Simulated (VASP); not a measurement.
Set up this calculation in VASP 6.6.1, as the native input.

| Quantity | Value |
| --- | --- |
| Task | single point |
| Functional | PBE |
| Potentials or basis | VASP PAW PBE potentials, release 64 (Li_sv, O) |
| Cutoff | 750 eV |
| k mesh | 15 × 15 × 15 |
| Occupations | fermi-dirac, width 0.0612256 eV |
| Spin | no spin polarisation |
| Dipole correction | no |
| Further INCAR settings | ALGO = Normal; EDIFF = 1e-06; NBANDS = 18 |

The structure of LiO3 (ReO3 type) lies in POSCAR:

```
LiO3
1.0
    3.6550654955      0.0000000000      0.0000000000
    0.0000000000      3.6550654955      0.0000000000
    0.0000000000      0.0000000000      3.6550654955
Li O
1 3
Direct
    0.0000000000      0.0000000000      0.0000000000
    0.5000000000      0.0000000000      0.0000000000
    0.0000000000      0.5000000000      0.0000000000
    0.0000000000      0.0000000000      0.5000000000
```

These files were run (other wordings do the same):

INCAR

```
ALGO     = Normal         # electronic algorithm
EDIFF    = 1E-6           # SCF threshold, eV
ENCUT    = 750            # plane-wave cutoff, eV
GGA      = PE             # functional
GGA_COMPAT= False        
ISIF     = 2              # what is computed and relaxed
ISMEAR   = -1             # smearing method
LASPH    = True           # aspherical terms in the spheres
LCHARG   = False          # write CHGCAR
LREAL    = False          # projectors in reciprocal space
LWAVE    = False          # write WAVECAR
NBANDS   = 18             # bands
NELM     = 120            # most SCF steps
PREC     = Accurate       # precision mode
SIGMA    = 0.06122561905347299 # smearing width, eV
```

KPOINTS

```
k-points
0
Gamma
  15 15 15
```

Potentials or basis: VASP PAW PBE potentials, release 64 (Li_sv, O).

Command:

```sh
$ cat potpaw_PBE.64/Li_sv/POTCAR potpaw_PBE.64/O/POTCAR > POTCAR
$ mpirun -np 1 vasp_std > vasp.out
```

It gave:

```json
{
 "Pressure": "-2.7 GPa",
 "Band gap on the k mesh": "zero (an odd number of electrons rules out a gap without spin polarisation)"
}
```

Caveat: an odd number of electrons without spin polarisation forces a metal; a magnetic or distorted state may lie lower.

It took 100 s on 1 thread of Intel(R) Xeon(R) Processor (Emerald Rapids) (shared host), peak memory 0.29 GiB.
